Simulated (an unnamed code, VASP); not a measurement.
## One calculation of Hf2Si, two programs

The input POSCAR:

```
Hf2Si
1.0
   -3.2918787595      3.2918787595      2.5965750962
    3.2918787595     -3.2918787595      2.5965750962
    3.2918787595      3.2918787595     -2.5965750962
Hf Si
4 2
Direct
    0.8431026420      0.6568973580      0.5000000000
    0.3431026420      0.8431026420      0.1862052839
    0.1568973580      0.3431026420      0.5000000000
    0.6568973580      0.1568973580      0.8137947161
    0.7500000000      0.7500000000      0.0000000000
    0.2500000000      0.2500000000      0.0000000000
```

INCAR.step1

```
PREC = Accurate
ENCUT = 520
ISMEAR = 0
SIGMA = 0.1
LREAL = F
LASPH = T
NELM = 100
NBANDS = 33
GGA = PE
ALGO = Normal
EDIFF = 1E-4
LWAVE = T
LCHARG = F
```

The input INCAR.step2:

```
PREC = Accurate
ENCUT = 520
EDIFF = 1E-6
ISMEAR = 0
SIGMA = 0.1
LREAL = F
LASPH = T
NELM = 100
ALGO = Normal
ISIF = 2
LWAVE = F
LCHARG = T
METAGGA = R2SCAN
LMIXTAU = T
LELF = T
LVHAR = T
NBANDS = 33
ISTART = 1
```

File KPOINTS:

```
regular mesh
0
Gamma
  10 10 10
```

Input for the unnamed code:

```yaml
crystal:
  lattice:
    - [-3.2918787595, 3.2918787595, 2.5965750962]
    - [3.2918787595, -3.2918787595, 2.5965750962]
    - [3.2918787595, 3.2918787595, -2.5965750962]
  atoms:
    - { symbol: Hf, position: [0.843102642, 0.656897358, 0.5] }
    - { symbol: Hf, position: [0.343102642, 0.843102642, 0.1862052839] }
    - { symbol: Hf, position: [0.156897358, 0.343102642, 0.5] }
    - { symbol: Hf, position: [0.656897358, 0.156897358, 0.8137947161] }
    - { symbol: Si, position: [0.75, 0.75, 0.0] }
    - { symbol: Si, position: [0.25, 0.25, 0.0] }
basis:
  ecutwfc: 500
kpoints:
  mp_grid: { grid: [10, 10, 10] }
  band_path:
    path:
      - [[0.0, 0.0, 0.0], [0.0, 0.0, 0.5], [-0.5, 0.5, 0.5], [0.0, 0.0, 0.0], [0.40554431, 0.40554431, -0.40554431]]
      - [[-0.40554431, 0.59445569, 0.40554431], [-0.5, 0.5, 0.5]]
      - [[0.0, 0.0, 0.5], [0.25, 0.25, 0.25], [0.0, 0.5, 0.0], [0.0, 0.0, 0.0]]
    npoints: 14
hamiltonian:
  xc: r2scan
scf:
  occupations: { method: gaussian, width: 0.1 }
  n_extra_bands: 15
output:
  forces: true
  stress: true
  eigenvalues: true
  populations: true
  dos: { projected: true, de: 0.02, nscf_kmesh: { grid: [15, 15, 15] } }
  bader: true
  write_density: true
  write_potential: true
  elf: true
  volumetric_format: npy
```

Alike in both runs: task single point; functional r2SCAN; k mesh 10 × 10 × 10; occupations gaussian, width 0.1 eV; no spin polarisation.

```csv
,VASP,unnamed code
version,VASP 6.6.1,unnamed code
potentials or method,"VASP PAW PBE potentials, release 64 (Hf_pv, Si), cutoff 520 eV","scalar-relativistic, plane waves, PAW"
valence electrons in the cell,48,112
```

```csv
,VASP,unnamed code,unnamed code less VASP
gap on the k mesh at the Fermi level (eV),none,none,-
pressure (GPa),-2.3,-1.8,+0.55
"traceless stress, the component that is largest in VASP (GPa)",-0.18,-0.15,+0.031
rms of the force components (eV/Å),0.026,0.021,-0.0053
```

VASP's potentials were made for PBE, not for r2SCAN. Atom by atom the forces differ by 0.005 eV/Å (rms over components). A gap of «none» marks a metal or a gap that the smearing closes. The functional is the same, so the differences come from potentials, cutoffs and numerics. VASP's potentials hold 48 valence electrons a cell and the unnamed code's 112, so a difference there can come from the potentials and not from the codes.

Spin-orbit coupling is off throughout.

How long it took:

|  | unnamed code | VASP |
| --- | --- | --- |
| wall time | 256 s | not given |
| run on | 1 thread | 1 core |
| processor | AMD EPYC 7R13 (Zen 3) | Intel Xeon 6975P-C (Granite Rapids) |
| launch command | `dft run input.yaml --threads 1 --pin off --max-ram 2560MiB --backend cpu --events-out ev --progress --plain --runs-dir out` | `mpirun -np 1 vasp_std > vasp.out` |

Each run was timed once on a host shared with other jobs, which can slow it. A run may also have computed things that aren't shown. The unnamed code was a development build. These times show the scale of the cost.
